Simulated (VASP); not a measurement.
# Co (P6_3/mmc) in VASP: notebook, part 2 of 2

VASP 6.6.1. Earlier steps stand in the parts before.

### Step 4. Single point, LDA, collinear spin, ferromagnetic start (9.61 Å³/atom)

The input, INCAR:

```
ALGO = Normal
EDIFF = 1E-6
ENCUT = 520
GGA = CA
ISIF = 2
ISMEAR = 0
ISPIN = 2
LASPH = True
LCHARG = False
LMAXMIX = 4
LORBIT = 11
LREAL = False
LWAVE = False
MAGMOM = 1.7 1.7
NBANDS = 20
NELM = 150
PREC = Accurate
SIGMA = 0.05
```

The input, KPOINTS:

```
k-points
0
Gamma
  20 20 12
```

The input, POSCAR:

```
Co
1.0
    2.3966305171      0.0000000000      0.0000000000
   -1.1983152586      2.0755429113      0.0000000000
    0.0000000000      0.0000000000      3.8650223673
Co
2
Direct
    0.3333333333      0.6666666667      0.2500000000
    0.6666666667      0.3333333333      0.7500000000
```

Command:

```bash
> cat potpaw_LDA.64/Co/POTCAR > POTCAR
> mpirun -np 1 vasp_std > vasp.out
```

It took 86 s on 1 thread of Intel Xeon 6975P-C (Granite Rapids), shared host; peak memory 0.26 GiB.

Results (log left out):

```
Free energy                                           : -16.2298 eV
Pressure                                              : 10.8 GPa
Net moment                                            : 2.92 μB per cell
Site moments                                          : Co +1.45 μB
Valence electrons inside the program's atomic spheres : Co 8.54
```

Stress tensor (GPa, compression positive):
```
10.86  0.00  0.00
 0.00 10.86  0.00
 0.00  0.00 10.56
```

Levels at points of the mesh, in eV from the Fermi level:
Spin up:
| k point | band 7 | band 8 | band 9 | band 10 | band 11 | band 12 | band 13 | band 14 |
| --- | --- | --- | --- | --- | --- | --- | --- | --- |
| (0.00, 0.00, 0.00) | -2.22 | -1.79 | -1.79 | -0.43 | -0.43 | -0.07 | 7.66 | 22.97 |
| (0.50, 0.00, 0.00) | -2.12 | -0.29 | -0.14 | -0.10 | 1.81 | 4.08 | 10.76 | 11.55 |
| (0.00, 0.00, 0.50) | -2.69 | -2.69 | -0.81 | -0.81 | -0.81 | -0.81 | 16.59 | 16.59 |
| (0.50, 0.00, 0.50) | -0.81 | -0.81 | -0.17 | -0.17 | 1.89 | 1.89 | 8.53 | 8.53 |
Spin down:
| k point | band 3 | band 4 | band 5 | band 6 | band 7 | band 8 | band 9 | band 10 | band 11 | band 12 |
| --- | --- | --- | --- | --- | --- | --- | --- | --- | --- | --- |
| (0.00, 0.00, 0.00) | -1.27 | -1.27 | -1.27 | -0.83 | -0.83 | -0.36 | -0.36 | 0.11 | 1.10 | 1.10 |
| (0.50, 0.00, 0.00) | -3.89 | -1.97 | -1.47 | -1.29 | -0.81 | 1.26 | 1.42 | 1.46 | 2.93 | 4.99 |
| (0.00, 0.00, 0.50) | -1.87 | -1.87 | -1.35 | -1.35 | -1.35 | -1.35 | 0.70 | 0.70 | 0.70 | 0.70 |
| (0.50, 0.00, 0.50) | -2.88 | -2.88 | -0.22 | -0.22 | 0.31 | 0.31 | 1.38 | 1.38 | 2.58 | 2.58 |

Caveat: the cell stands under pressure.

### Step 5. Single point, LDA, collinear spin, ferromagnetic start (9.81 Å³/atom)

The input, INCAR:

```
  PREC = Accurate
  ENCUT = 520
  EDIFF = 1E-7
  ISMEAR = 0
  SIGMA = 0.05
  LREAL = False
  LASPH = True
  NELM = 150
  ALGO = Normal
  ISIF = 2
  LWAVE = False
  LCHARG = True
  ISPIN = 2
  MAGMOM = 1.72 1.72
  LORBIT = 11
  LMAXMIX = 4
  GGA = CA
  LELF = True
  LVHAR = True
  NBANDS = 20
```

The input, KPOINTS:

```
Automatic mesh
0
Gamma
  20 20 12
```

The input, POSCAR:

```
Co
1.0
    2.4131595258      0.0000000000      0.0000000000
   -1.2065797629      2.0898574527      0.0000000000
    0.0000000000      0.0000000000      3.8916785364
Co
2
Direct
    0.3333333333      0.6666666667      0.2500000000
    0.6666666667      0.3333333333      0.7500000000
```

Command:

```bash
> cat potpaw_LDA.64/Co/POTCAR > POTCAR
> mpirun -np 1 vasp_std > vasp.out
```

It took 96 s on 1 thread of Intel Xeon 6975P-C (Granite Rapids), shared host; peak memory 0.26 GiB.

The run converged. Its results:

```yaml
Free_energy: -16.2486 eV
Pressure: 4.4 GPa
Net_moment: 2.95 μB per cell
Site_moments: Co +1.47 μB
Valence_electrons_inside_the_program's_atomic_spheres: Co 8.50
```

Stress tensor (GPa, compression positive):
```
4.48 0.00 0.00
0.00 4.48 0.00
0.00 0.00 4.17
```

Levels at points of the mesh, in eV from the Fermi level:
Spin up:
```tsv
k point	band 8	band 9	band 10	band 11	band 12	band 13
(0.00, 0.00, 0.00)	-1.78	-1.78	-0.46	-0.46	-0.07	7.45
(0.50, 0.00, 0.00)	-0.32	-0.18	-0.14	1.74	3.96	10.58
(0.00, 0.00, 0.50)	-2.65	-0.83	-0.83	-0.83	-0.83	16.33
(0.50, 0.00, 0.50)	-0.82	-0.21	-0.21	1.84	1.84	8.32
```
Spin down:
```tsv
k point	band 4	band 5	band 6	band 7	band 8	band 9	band 10	band 11
(0.00, 0.00, 0.00)	-1.22	-1.22	-0.80	-0.80	-0.33	-0.33	0.11	1.08
(0.50, 0.00, 0.00)	-1.93	-1.42	-1.24	-0.78	1.23	1.39	1.43	2.86
(0.00, 0.00, 0.50)	-1.81	-1.30	-1.30	-1.30	-1.30	0.70	0.70	0.70
(0.50, 0.00, 0.50)	-2.78	-0.20	-0.20	0.31	0.31	1.35	1.35	2.52
```

Caveat: the cell stands under pressure.

### Step 6. Single point, LDA, collinear spin, ferromagnetic start

The input, INCAR:

```
SYSTEM = Co
PREC     = Accurate       ! precision mode
ENCUT    = 520            ! plane-wave cutoff, eV
EDIFF    = 1E-6           ! SCF threshold, eV
ISMEAR   = 0              ! smearing method
SIGMA    = 0.05           ! smearing width, eV
LREAL    = .False.        ! projectors in reciprocal space
LASPH    = .True.         ! aspherical terms in the spheres
NELM     = 150            ! most SCF steps
ALGO     = Normal         ! electronic algorithm
ISIF     = 2              ! what is computed and relaxed
LWAVE    = .False.        ! write WAVECAR
LCHARG   = .False.        ! write CHGCAR
ISPIN    = 2              ! spin polarisation
MAGMOM   = 1.5 1.5        ! initial moments
LORBIT   = 11             ! projections on sites
LMAXMIX  = 4              ! l up to which the mixer works
NBANDS   = 20             ! bands
```

The input, KPOINTS:

```
Automatic mesh
0
Gamma
  20 20 12
  0 0 0
```

The input, POSCAR:

```
Co
1.0
    2.4294651523      0.0000000000      0.0000000000
   -1.2147325761      2.1039785395      0.0000000000
    0.0000000000      0.0000000000      3.9179744593
Co
2
Direct
    0.3333333333      0.6666666667      0.2500000000
    0.6666666667      0.3333333333      0.7500000000
```

Potentials or basis: VASP PAW LDA potentials, release 64 (Co).

Command:

```bash
> cat potpaw_LDA.64/Co/POTCAR > POTCAR
> mpirun -np 1 vasp_std > vasp.out
```

OUTCAR:

```text
SYSTEM = Co
   PREC = Accurate
   ENCUT = 520
   EDIFF = 1E-6
   ISMEAR = 0
   LREAL = .False.
   LASPH = .True.
   NELM = 150
   ISIF = 2
   ISPIN = 2
   LORBIT = 11

 ion  position               nearest neighbor table
   1  0.333  0.667  0.250-   2 2.41   2 2.41   2 2.41   2 2.41   2 2.41   2 2.41
   2  0.667  0.333  0.750-   1 2.41   1 2.41   1 2.41   1 2.41   1 2.41   1 2.41

  LATTYP: Found a hexagonal cell.
 ALAT       =     2.4294651523
 C/A-ratio  =     1.6126901247

  Lattice vectors:

 A1 = (   2.4294651523,   0.0000000000,   0.0000000000)
 A2 = (  -1.2147325761,   2.1039785395,   0.0000000000)
 A3 = (   0.0000000000,   0.0000000000,   3.9179744593)

Analysis of symmetry for initial positions (statically):
=====================================================================
 Subroutine PRICEL returns:
 Original cell was already a primitive cell.

 Routine SETGRP: Setting up the symmetry group for a
 hexagonal supercell.

 Subroutine GETGRP returns: Found 24 space group operations
 (whereof 12 operations were pure point group operations)
 out of a pool of 24 trial point group operations.

The static configuration has the point symmetry D_3d.
 The point group associated with its full space group is D_6h.

Analysis of symmetry for dynamics (positions and initial velocities):
=====================================================================
 Subroutine PRICEL returns:
 Original cell was already a primitive cell.

 Routine SETGRP: Setting up the symmetry group for a
 hexagonal supercell.

 Subroutine GETGRP returns: Found 24 space group operations
 (whereof 12 operations were pure point group operations)
 out of a pool of 24 trial point group operations.

The dynamic configuration has the point symmetry D_3d.
 The point group associated with its full space group is D_6h.

Analysis of structural, dynamic, and magnetic symmetry:
=====================================================================
 Subroutine PRICEL returns:
 Original cell was already a primitive cell.

[... 151 lines left out ...]
  ---------------------------------------------------
  free energy    TOTEN  =       -16.25240785 eV

  energy without entropy =      -16.25055472  energy(sigma->0) =      -16.25148129

 E-fermi :  11.0796     XC(G=0): -14.2146

 val. band max:       11.0789990141   @ k =   0.1500   0.1500   0.5000
 cond. band min:      11.0803810037   @ k =   0.0500  -0.0000   0.1667
 fundamental gap:      0.0013819896
 Fermi energy:        11.0795768898

 spin component 1

 k-point     1 :       0.0000    0.0000    0.0000
  band No.  band energies     occupation
      1       1.7188      1.00000
      2       5.6516      1.00000
      3       8.5278      1.00000
      4       8.5418      1.00000
      5       8.5418      1.00000
      6       8.9091      1.00000
[... 541 lines left out ...]
     19      36.7556      0.00000
     20      37.8687      0.00000

 [... further k-points ...]

 spin component 2

 k-point     1 :       0.0000    0.0000    0.0000
  band No.  band energies     occupation
      1       1.9057      1.00000
      2       6.5201      1.00000
      3       9.9073      1.00000
      4       9.9095      1.00000
      5       9.9095      1.00000
      6      10.3222      1.00000
[... 541 lines left out ...]
     19      37.1563      0.00000
     20      38.3232      0.00000

 [... further k-points ...]

------------------------ aborting loop because EDIFF is reached ----------------------------------------

  FORCE on cell =-STRESS in cart. coord.  units (eV):
  Direction    XX          YY          ZZ          XY          YZ          ZX
  --------------------------------------------------------------------------------------
  -------------------------------------------------------------------------------------
  Total       -0.1456044     -0.1456044     -0.1810590     -0.0000000      0.0000000      0.0000000
  in kB      -11.6485384    -11.6485384    -14.4849573     -0.0000000      0.0000000      0.0000000
  external PRESSURE =     -12.5940114 kB  Pullay stress =       0.0000000 kB

 VOLUME and BASIS-vectors are now :
 -----------------------------------------------------------------------------
  energy-cutoff  :      520.00
  volume of cell :       20.03
      direct lattice vectors                 reciprocal lattice vectors
     2.429465152  0.000000000  0.000000000     0.411613231  0.237645009  0.000000000
    -1.214732576  2.103978539  0.000000000     0.000000000  0.475290019  0.000000000
     0.000000000  0.000000000  3.917974459     0.000000000  0.000000000  0.255233925

 POSITION                                       TOTAL-FORCE (eV/Angst)
 -----------------------------------------------------------------------------------
     -0.00000      1.40265      0.97949        -0.000000      0.000000      0.000000
      1.21473      0.70133      2.93848         0.000000     -0.000000      0.000000
 -----------------------------------------------------------------------------------
    total drift:                                0.000000     -0.000000     -0.000000

  FREE ENERGIE OF THE ION-ELECTRON SYSTEM (eV)
  ---------------------------------------------------
  free  energy   TOTEN  =       -16.2524078547 eV

  energy  without entropy=      -16.2505547177  energy(sigma->0) =      -16.25148129

 total charge

# of ion       s       p       d       tot
------------------------------------------
    1        0.523   0.589   7.338   8.450
    2        0.523   0.589   7.338   8.450
--------------------------------------------------
tot          1.046   1.177  14.677  16.900

 magnetization (x)

# of ion       s       p       d       tot
------------------------------------------
    1       -0.013  -0.039   1.537   1.485
    2       -0.013  -0.039   1.537   1.485
--------------------------------------------------
tot         -0.027  -0.077   3.074   2.971
```

Wall time 92 s (1 thread of Intel Xeon 6975P-C (Granite Rapids), shared host); peak memory 0.26 GiB.

What came out:

| Quantity | Value |
| --- | --- |
| Free energy | -16.2524 eV |
| Pressure | -1.3 GPa |
| Net moment | 2.98 μB per cell |
| Site moments | Co +1.49 μB |
| Valence electrons inside the program's atomic spheres | Co 8.45 |

Levels at points of the mesh, in eV from the Fermi level:
Spin up:
| k point | band 6 | band 7 | band 8 | band 9 | band 10 | band 11 | band 12 | band 13 | band 14 | band 15 |
| --- | --- | --- | --- | --- | --- | --- | --- | --- | --- | --- |
| (0.00, 0.00, 0.00) | -2.17 | -2.17 | -1.77 | -1.77 | -0.49 | -0.49 | -0.06 | 7.25 | 22.64 | 25.92 |
| (0.50, 0.00, 0.00) | -2.45 | -2.07 | -0.36 | -0.22 | -0.18 | 1.68 | 3.84 | 10.40 | 11.13 | 13.65 |
| (0.00, 0.00, 0.50) | -2.62 | -2.62 | -2.62 | -0.85 | -0.85 | -0.85 | -0.85 | 16.09 | 16.09 | 23.40 |
| (0.50, 0.00, 0.50) | -1.62 | -0.83 | -0.83 | -0.25 | -0.25 | 1.80 | 1.80 | 8.12 | 8.12 | 19.38 |
Spin down:
```
           k point  band 5  band 6  band 7  band 8  band 9  band 10
(0.00, 0.00, 0.00)   -1.17   -0.76   -0.76   -0.31   -0.31     0.12
(0.50, 0.00, 0.00)   -1.36   -1.19   -0.74    1.21    1.37     1.40
(0.00, 0.00, 0.50)   -1.25   -1.25   -1.25   -1.25    0.69     0.69
(0.50, 0.00, 0.50)   -0.17   -0.17    0.32    0.32    1.33     1.33
```

### Step 7. The runs side by side

| spin | cell | k mesh | gap on the mesh (eV) | pressure (GPa) | moment (μB) |
| --- | --- | --- | --- | --- | --- |
| collinear, antiferromagnetic start | a = 2.429, b = 2.429, c = 7.836 Å, angles 90.0, 90.0, 120.0°, 4 atoms, atomic positions A | 16 × 16 × 6 | none | -6.1 | 0.00 |
| off | a = 2.429, b = 2.429, c = 3.918 Å, angles 90.0, 90.0, 120.0°, 2 atoms, atomic positions B | 20 × 20 × 12 | none | -12.5 | - |
| collinear, ferromagnetic start | a = 2.397, b = 2.397, c = 3.865 Å, angles 90.0, 90.0, 120.0°, 2 atoms, atomic positions B | 20 × 20 × 12 | none | 10.8 | 2.92 |
| collinear, ferromagnetic start | a = 2.413, b = 2.413, c = 3.892 Å, angles 90.0, 90.0, 120.0°, 2 atoms, atomic positions B | 20 × 20 × 12 | none | 4.4 | 2.95 |
| collinear, ferromagnetic start | a = 2.429, b = 2.429, c = 3.918 Å, angles 90.0, 90.0, 120.0°, 2 atoms, atomic positions B | 20 × 20 × 12 | none | -1.3 | 2.98 |

Alike in all rows: task single point; level LDA; potentials or basis VASP PAW LDA potentials, release 64 (Co); cutoff (eV) 520; smearing gaussian 0.05 eV.

Caveats: the cell stands under tension (at least some runs); the cell stands under pressure (at least some runs); the antiferromagnetic order is the one typed at the start, and another may lie lower (at least some runs).

Total energies depend on the potentials used, so only differences within one code and one set of settings carry meaning.
